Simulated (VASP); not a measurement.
Write the native input for VASP 6.6.1 that does the following.

| Property | Result |
| --- | --- |
| Task | single point |
| Functional | PBE |
| Potentials or basis | VASP PAW PBE potentials, release 64 (Si, Ge_d) |
| Cutoff | 500 eV |
| k mesh | 4 × 4 × 4 |
| Occupations | gaussian, width 0.2 eV |
| Spin | no spin polarisation |
| Dipole correction | no |
| Further INCAR settings | ALGO = Normal; EDIFF = 1e-06; NBANDS = 33 |

The structure of Si5Ge2 lies in POSCAR:

```
Si5Ge2
1.0
   -2.9784307092      2.9784307092      3.7127677108
    2.9784307092     -2.9784307092      3.7127677108
    2.9784307092      2.9784307092     -3.7127677108
Si Ge
5 2
Direct
    0.6373907569      0.2406283896      0.8780191465
    0.3626092431      0.7593716104      0.1219808535
    0.7593716104      0.6373907569      0.3967623674
    0.2406283896      0.3626092431      0.6032376326
    0.0000000000      0.0000000000      0.0000000000
    0.2500000000      0.7500000000      0.5000000000
    0.7500000000      0.2500000000      0.5000000000
```

The input as run:

INCAR

```
ALGO = Normal
EDIFF = 1E-6
ENCUT = 500
GGA = PE
GGA_COMPAT = F
ISIF = 2
ISMEAR = 0
LASPH = T
LCHARG = T
LELF = T
LREAL = F
LVHAR = T
LWAVE = F
NBANDS = 33
NELM = 120
PREC = Accurate
SIGMA = 0.2
```

KPOINTS

```
k-points
0
Gamma
  4 4 4
```

Potentials or basis: VASP PAW PBE potentials, release 64 (Si, Ge_d).

Command:

```console
$ cat potpaw_PBE.64/Si/POTCAR potpaw_PBE.64/Ge_d/POTCAR > POTCAR
$ mpirun -np 1 vasp_std > vasp.out
```

Results of the run:

```yaml
Pressure: -0.1 GPa
Largest_force: 0.004 eV/Å
Band_gap_on_the_k_mesh: zero (band 24 reaches 7.12 eV, above the bottom of band 25 at 5.26 eV)
```

Caveat: the k points lie up to 0.37 Å⁻¹ apart.

Run time: 80 s on 1 thread of Intel(R) Xeon(R) Platinum 8259CL CPU @ 2.50GHz (Skylake/Cascade Lake) (shared host), peak memory 0.26 GiB.
